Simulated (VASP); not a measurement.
Input of a VASP 6.6.1 run:

The input POSCAR:

```
BaTiO3
1.0
    3.9729265901      0.0000000000      0.0000000000
    0.0000000000      3.9729265901      0.0000000000
    0.0000000000      0.0000000000      4.1119079975
Ba Ti O
1 1 3
Direct
    0.5000000000      0.5000000000      0.5849953677
    0.0000000000      0.0000000000      0.1030635156
    0.0000000000      0.5000000000      0.0629237946
    0.5000000000      0.0000000000      0.0629237946
    0.0000000000      0.0000000000      0.5460905174
```

INCAR.step1

```
SYSTEM = BaTiO3
PREC = Accurate
ENCUT = 660
ISMEAR = 0
SIGMA = 0.02
LREAL = .False.
LASPH = .True.
NELM = 120
NBANDS = 28
GGA = PE
ALGO = Normal
EDIFF = 1E-5
LWAVE = .True.
LCHARG = .False.
GGA_COMPAT = .False.
```

Contents of INCAR.step2:

```
SYSTEM = BaTiO3
PREC = Accurate
ENCUT = 660
EDIFF = 1E-6
ISMEAR = 0
SIGMA = 0.02
LREAL = .False.
LASPH = .True.
NELM = 120
ALGO = Normal
ISIF = 2
LWAVE = .False.
LCHARG = .False.
METAGGA = R2SCAN
LMIXTAU = .True.
NBANDS = 28
ISTART = 1
GGA_COMPAT = .False.
```

Contents of KPOINTS:

```
Automatic mesh
0
Gamma
  6 6 6
  0 0 0
```

Potentials or basis: VASP PAW PBE potentials, release 64 (Ba_sv, Ti_sv, O).

The run is started by

```bash
$ cat potpaw_PBE.64/Ba_sv/POTCAR potpaw_PBE.64/Ti_sv/POTCAR potpaw_PBE.64/O/POTCAR > POTCAR
$ cp INCAR.step1 INCAR
$ mpirun -np 1 vasp_std > vasp.out
$ cp INCAR.step2 INCAR
$ mpirun -np 1 vasp_std > vasp.out
```

Task: Predict the largest force.

Result: 0.161 eV/Å.

Task: Predict the band gap on the k mesh.

Result: 2.21 eV (least direct gap 2.71 eV).

Task: Estimate the pressure.

Result: 1.7 GPa.

Stress tensor (GPa, compression positive):
```
1.63 0.00 0.00
0.00 1.63 0.00
0.00 0.00 1.82
```

Caveat: the PAW data sets were made with another functional, which shifts forces and pressure a little; spin-orbit coupling is left out, which moves the levels of the heavy elements. A k mesh can miss the band edges.

The r2SCAN single point behind this (5 atoms in its input) took 6.3 min of wall time on one MPI rank of Intel Xeon (Emerald Rapids). The host was shared, so the time is rough.
